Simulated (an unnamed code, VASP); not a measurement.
**Two plane-wave programs on LaIr2Pd2**

```
CELL_PARAMETERS angstrom
0.00000 4.29186 0.00000
4.29186 0.00000 0.00000
2.14593 2.14593 -4.94875
ATOMIC_POSITIONS crystal
La 0.00000 0.00000 0.00000
Pd 0.75000 0.25000 0.50000
Pd 0.25000 0.75000 0.50000
Ir 0.37500 0.37500 0.25000
Ir 0.62500 0.62500 0.75000
```

Alike in both runs: task single point; functional PBE; k mesh 9 × 9 × 9; no spin polarisation.

|  | VASP | unnamed code |
| --- | --- | --- |
| version | VASP 6.6.1 | unnamed code |
| potentials or method | VASP PAW PBE potentials, release 64 (La, Pd, Ir), cutoff 500 eV | PAW plane waves |
| occupations | fermi-dirac, width 0.1 eV | fermi-dirac |
| valence electrons in the cell | 49 | 81 |

VASP gave:

| Property | Result |
| --- | --- |
| pressure (GPa) | 18.5 |
| traceless stress, the component that is largest in VASP (GPa) | -4.69 |
| rms of the force components (eV/Å) | 1.237 |

Problem. Which values does the unnamed code return?

Solution. Pressure (GPa): 18.9; traceless stress, the component that is largest in VASP (GPa): -4.84; rms of the force components (eV/Å): 1.265.

Atom by atom the forces differ by 0.028 eV/Å (rms over components). VASP's potentials hold 49 valence electrons a cell and the unnamed code's 81, so a difference there can come from the potentials and not from the codes.

Neither program's run includes spin-orbit coupling.
